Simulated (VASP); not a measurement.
# Pd (P6/mmm) in VASP: further runs

Runs on Pd. Level: BLYP. Tasks: single point.

All numbers are computed with VASP 6.6.1; they aren't measurements. Logs are shortened: lines on timing, memory, paths and dates and some standing lists are left out, and cuts for length are marked.

### 1 The cell of the first run

The structure is hexagonal, space group P6/mmm (No. 191). The conventional cell has a = 4.725 Å, b = 4.725 Å, c = 2.805 Å, α = 90.00°, β = 90.00°, γ = 120.00°. Within 3.7 Å of Pd (site symmetry 6/mmm) lie 14 Pd at 2.80 to 3.07 Å. Pd (site symmetry -6m2) has 11 Pd at 2.73 to 3.07 Å within 3.6 Å.

This isn't the form of Pd at room conditions, which is fcc.

### 2 Single point, BLYP (18.07 Å³/atom)

File INCAR:

```
AGGAC = 1.0
AGGAX = 1.0
ALDAC = 0.0
ALDAX = 1.0
ALGO = Normal
EDIFF = 1E-6
ENCUT = 520
GGA = B5
ISIF = 2
ISMEAR = -1
LASPH = True
LCHARG = True
LELF = True
LREAL = False
LVHAR = True
LWAVE = False
NBANDS = 22
NELM = 60
PREC = Accurate
SIGMA = 0.1
```

File KPOINTS:

```
k-points
0
Gamma
  9 9 13
```

File POSCAR:

```
Pd
1.0
    4.7245907004      0.0000000000      0.0000000000
   -2.3622953502      4.0916155690      0.0000000000
    0.0000000000      0.0000000000      2.8047256483
Pd
3
Direct
    0.0000000000      1.0000000000      1.0000000000
    0.3333333333      0.6666666667      0.5000000000
    0.6666666667      0.3333333333      0.5000000000
```

Potentials or basis: VASP PAW PBE potentials, release 64 (Pd).

The run is started by

```bash
$ cat potpaw_PBE.64/Pd/POTCAR > POTCAR
$ mpirun -np 1 vasp_std > vasp.out
```

OUTCAR:

```text
EDIFF = 1E-6
   ENCUT = 520
   GGA = B5
   ISIF = 2
   ISMEAR = -1
   LASPH = True
   LREAL = False
   NELM = 60
   PREC = Accurate

 ion  position               nearest neighbor table
   1  0.000  0.000  0.000-   2 3.07   3 3.07   2 3.07   3 3.07   2 3.07   2 3.07   3 3.07   3 3.07
                             3 3.07   3 3.07   2 3.07   2 3.07
   2  0.333  0.667  0.500-   3 2.73   3 2.73   3 2.73   1 3.07   1 3.07   1 3.07   1 3.07   1 3.07
                             1 3.07
   3  0.667  0.333  0.500-   2 2.73   2 2.73   2 2.73   1 3.07   1 3.07   1 3.07   1 3.07   1 3.07
                             1 3.07

  LATTYP: Found a hexagonal cell.
 ALAT       =     4.7245907004
 C/A-ratio  =     0.5936441538

  Lattice vectors:

 A1 = (   4.7245907004,   0.0000000000,   0.0000000000)
 A2 = (  -2.3622953502,   4.0916155690,   0.0000000000)
 A3 = (   0.0000000000,   0.0000000000,   2.8047256483)

Analysis of symmetry for initial positions (statically):
=====================================================================
 Subroutine PRICEL returns:
 Original cell was already a primitive cell.

 Routine SETGRP: Setting up the symmetry group for a
 hexagonal supercell.

 Subroutine GETGRP returns: Found 24 space group operations
 (whereof 24 operations were pure point group operations)
 out of a pool of 24 trial point group operations.

The static configuration has the point symmetry D_6h.

Analysis of symmetry for dynamics (positions and initial velocities):
=====================================================================
 Subroutine PRICEL returns:
 Original cell was already a primitive cell.

 Routine SETGRP: Setting up the symmetry group for a
 hexagonal supercell.

 Subroutine GETGRP returns: Found 24 space group operations
 (whereof 24 operations were pure point group operations)
 out of a pool of 24 trial point group operations.

The dynamic configuration has the point symmetry D_6h.

 Subroutine INISYM returns: Found 24 space group operations
 (whereof 24 operations are pure point group operations),
 and found     1 'primitive' translations

----------------------------------------------------------------------------------------

                                     Primitive cell

  volume of cell :      54.2187

  direct lattice vectors                    reciprocal lattice vectors
     4.724590700  0.000000000  0.000000000     0.211658546  0.122201119  0.000000000
    -2.362295350  4.091615569  0.000000000     0.000000000  0.244402237  0.000000000
     0.000000000  0.000000000  2.804725648     0.000000000  0.000000000  0.356541111

  length of vectors
     4.724590700  4.724590700  2.804725648     0.244402237  0.244402237  0.356541111

  position of ions in fractional coordinates (direct lattice)
     0.000000000  0.000000000  0.000000000
     0.333333333  0.666666667  0.500000000
     0.666666667  0.333333333  0.500000000

  ion indices of the primitive-cell ions
   primitive index   ion index
                 1           1
                 2           2
                 3           3

----------------------------------------------------------------------------------------

 KPOINTS: k-points

Automatic generation of k-mesh.
 Grid dimensions read from file:
 generate k-points for:    9    9   13

 Generating k-lattice:

  Cartesian coordinates                     Fractional coordinates (reciprocal lattice)
     0.023517616  0.013577902  0.000000000     0.111111111  0.000000000  0.000000000
     0.000000000  0.027155804  0.000000000     0.000000000  0.111111111  0.000000000
     0.000000000  0.000000000  0.027426239     0.000000000  0.000000000  0.076923077

  Length of vectors
     0.027155804  0.027155804  0.027426239

  Shift w.r.t. Gamma in fractional coordinates (k-lattice)
     0.000000000  0.000000000  0.000000000

 Subroutine IBZKPT returns following result:
 ===========================================

 Found     84 irreducible k-points:

 Following reciprocal coordinates:
            Coordinates               Weight
  0.000000  0.000000  0.000000      1.000000
  0.111111 -0.000000  0.000000      6.000000
  0.222222  0.000000  0.000000      6.000000
  0.333333  0.000000  0.000000      6.000000
  0.444444  0.000000  0.000000      6.000000
  0.111111  0.111111  0.000000      6.000000
[... 16 lines left out ...]
  0.333333  0.222222  0.076923     24.000000
  0.333333  0.333333  0.076923      4.000000
 [... further k-points ...]
   k-points           NKPTS =     84   k-points in BZ     NKDIM =     84   number of bands    NBANDS=     22
   number of dos      NEDOS =    301   number of ions     NIONS =      3
   total plane-waves  NPLWV =  31104
   dimension x,y,z NGX =    36 NGY =   36 NGZ =   24
   dimension x,y,z NGXF=    72 NGYF=   72 NGZF=   48
   ions per type =               3
   NGX,Y,Z   is equivalent  to a cutoff of  12.67, 12.67, 14.23 a.u.
   NGXF,Y,Z  is equivalent  to a cutoff of  25.33, 25.33, 28.45 a.u.
 SYSTEM =  unknown system
   PREC   = accura    normal or accurate (medium, high low for compatibility)
   ISTART =      0    job   : 0-new  1-cont  2-samecut
   ICHARG =      2    charge: 1-file 2-atom 10-const
   ISPIN  =      1    spin polarized calculation?
   LNONCOLLINEAR =      F non collinear calculations
   LSORBIT =      F    spin-orbit coupling
   LASPH  =      T    aspherical Exc in radial PAW
   ENCUT  =  520.0 eV  38.22 Ry    6.18 a.u.   8.78  8.78  5.21*2*pi/ulx,y,z
   NELM   =     60;   NELMIN=  2; NELMDL= -5     # of ELM steps
   EDIFF  = 0.1E-05   stopping-criterion for ELM
   LREAL  =      F    real-space projection
   EDIFFG = 0.1E-04   stopping-criterion for IOM
   NSW    =      0    number of steps for IOM
   IBRION =     -1    ionic relax: 0-MD 1-quasi-New 2-CG
   NFREE  =      0    steps in history (QN), initial steepest desc. (CG)
   ISIF   =      2    stress and relaxation
   ISYM   =      2    0-nonsym 1-usesym 2-fastsym
   POTIM  = 0.5000    time-step for ionic-motion
   TEBEG  =    0.0;   TEEND  =   0.0 temperature during run
   PSTRESS=    0.0 pullay stress
   NELECT =      30.0000    total number of electrons
   NUPDOWN=      -1.0000    fix difference up-down
   EMIN   =  10.00;   EMAX   =-10.00  energy-range for DOS
   EFERMI =   0.00;   METHOD = LEGACY
   ISMEAR =    -1;   SIGMA  =   0.10  broadening in eV -4-tet -1-fermi 0-gaus
   EFERMI_NEDOS =   21; number of points for ismear=-14 and -15
   IALGO  =     38    algorithm
   IMIX   =      4    mixing-type and parameters
     AMIX     =   0.40;   BMIX     =  1.00
     AMIX_MAG =   1.60;   BMIX_MAG =  1.00
  volume/ion in A,a.u.               =      18.07       121.96
  Fermi-wavevector in a.u.,A,eV,Ry     =   1.343998  2.539789 24.576638  1.806332
  Thomas-Fermi vector in A             =   2.472027
   LORBIT       =      0    0 simple, 1 ext, 2 COOP (PROOUT), +10 PAW based schemes
   GGA     = B5    functional components
   LHFCALC =     F    Hartree Fock is set to
   AEXX    =    0.0000 exact exchange contribution
   IVDW    =     0    specifies the selected vdW correction
   LEPSILON=     F    determine dielectric tensor
   LRPA    =     F    only Hartree local field effects (RPA)
 non-spin polarized calculation
  energy-cutoff  :      520.00
  volume of cell :       54.22
 maximum number of plane-waves:      1498
 NGX is ok and might be reduce to    36

 number of electron      29.9999996 magnetization

 Free energy of the ion-electron system (eV)
  ---------------------------------------------------
  ext. energy  EPLUGINS =         0.00000000
  ---------------------------------------------------
  free energy    TOTEN  =       -12.90263340 eV

  energy without entropy =      -12.69733847  energy(sigma->0) =      -12.79998594

 E-fermi :   7.2535     XC(G=0): -11.3445

 val. band max:        7.2503565725   @ k =   0.2222   0.2222   0.3846
 cond. band min:       7.2564265143   @ k =   0.4444   0.0000   0.4615
 fundamental gap:      0.0060699418
 Fermi energy:         7.2534972229

 k-point     1 :       0.0000    0.0000    0.0000
  band No.  band energies     occupation
      1       1.6532      2.00000
      2       3.4038      2.00000
      3       4.4838      2.00000
      4       4.8042      2.00000
      5       4.8835      2.00000
      6       4.8835      2.00000
[... 14 lines left out ...]
     21      14.1073      0.00000
     22      14.4122      0.00000

 k-point     2 :       0.1111   -0.0000    0.0000
  band No.  band energies     occupation
      1       1.7841      2.00000
      2       3.4390      2.00000
      3       4.3826      2.00000
      4       4.5049      2.00000
      5       4.6225      2.00000
      6       4.7994      2.00000
[... 14 lines left out ...]
     21      15.5566      0.00000
     22      16.2284      0.00000

 k-point     3 :       0.2222    0.0000    0.0000
  band No.  band energies     occupation
      1       2.1605      2.00000
      2       3.5232      2.00000
      3       3.9956      2.00000
      4       4.3324      2.00000
      5       4.4554      2.00000
      6       4.7240      2.00000
[... 14 lines left out ...]
     21      17.1519      0.00000
     22      18.3850      0.00000

 k-point     4 :       0.3333    0.0000    0.0000
  band No.  band energies     occupation
      1       2.7209      2.00000
      2       3.4870      2.00000
      3       3.8282      2.00000
      4       4.1777      2.00000
      5       4.3924      2.00000
      6       4.5903      2.00000
[... 14 lines left out ...]
     21      18.8019      0.00000
     22      20.3963      0.00000

 k-point     5 :       0.4444    0.0000    0.0000
  band No.  band energies     occupation
      1       3.2368      2.00000
      2       3.4286      2.00000
      3       3.7932      2.00000
      4       4.1390      2.00000
      5       4.3849      2.00000
      6       4.3890      2.00000
[... 417 lines left out ...]
 k-point    22 :       0.2222    0.2222    0.0769
  band No.  band energies     occupation
      1       3.0621      2.00000
      2       3.5697      2.00000
      3       3.8494      2.00000
      4       4.0356      2.00000
      5       4.4060      2.00000
      6       4.7421      2.00000
[... 14 lines left out ...]
     21      21.0594      0.00000
     22      21.1271      0.00000

 k-point    23 :       0.3333    0.2222    0.0769
  band No.  band energies     occupation
      1       3.2653      2.00000
      2       3.6090      2.00000
      3       3.7428      2.00000
      4       4.2026      2.00000
      5       4.3286      2.00000
      6       4.6516      2.00000
[... 14 lines left out ...]
     21      19.8343      0.00000
     22      22.5978      0.00000

 k-point    24 :       0.3333    0.3333    0.0769
  band No.  band energies     occupation
      1       3.2348      2.00000
      2       3.6866      2.00000
      3       3.6866      2.00000
      4       4.2834      2.00000
      5       4.2834      2.00000
      6       4.6292      2.00000
[... 14 lines left out ...]
     21      17.8048      0.00000
     22      23.4093      0.00000

 [... further k-points ...]
[... 5 lines left out ...]
  --------------------------------------------------------------------------------------
  -------------------------------------------------------------------------------------
  Total       -2.5558020     -2.5558020     -2.5445476      0.0000000     -0.0000000      0.0000000
  in kB      -75.5245921    -75.5245921    -75.1920222      0.0000000     -0.0000000      0.0000000
  external PRESSURE =     -75.4137355 kB  Pullay stress =       0.0000000 kB

 VOLUME and BASIS-vectors are now :
 -----------------------------------------------------------------------------
  energy-cutoff  :      520.00
  volume of cell :       54.22
      direct lattice vectors                 reciprocal lattice vectors
     4.724590700  0.000000000  0.000000000     0.211658546  0.122201119  0.000000000
    -2.362295350  4.091615569  0.000000000     0.000000000  0.244402237  0.000000000
     0.000000000  0.000000000  2.804725648     0.000000000  0.000000000  0.356541111

 POSITION                                       TOTAL-FORCE (eV/Angst)
 -----------------------------------------------------------------------------------
      0.00000      0.00000      0.00000         0.000000      0.000000     -0.000000
     -0.00000      2.72774      1.40236         0.000000     -0.000000      0.000000
      2.36230      1.36387      1.40236        -0.000000      0.000000     -0.000000
 -----------------------------------------------------------------------------------
    total drift:                                0.000000      0.000000     -0.000000

  FREE ENERGIE OF THE ION-ELECTRON SYSTEM (eV)
  ---------------------------------------------------
  free  energy   TOTEN  =       -12.9026334043 eV

  energy  without entropy=      -12.6973384697  energy(sigma->0) =      -12.79998594
```

Wall time 2.3 min (1 thread of Intel Xeon 8259CL, shared host); peak memory 0.23 GiB.

Results:

```yaml
Free_energy: -12.9026 eV
Pressure: -7.5 GPa
Band_gap_on_the_k_mesh: zero (bands 15 and 16 overlap by 0.66 eV)
```

Caveat: the cell stands under tension; the PAW data sets were made with another functional, which shifts forces and pressure a little.

(Part 1 of 2 ends here.)
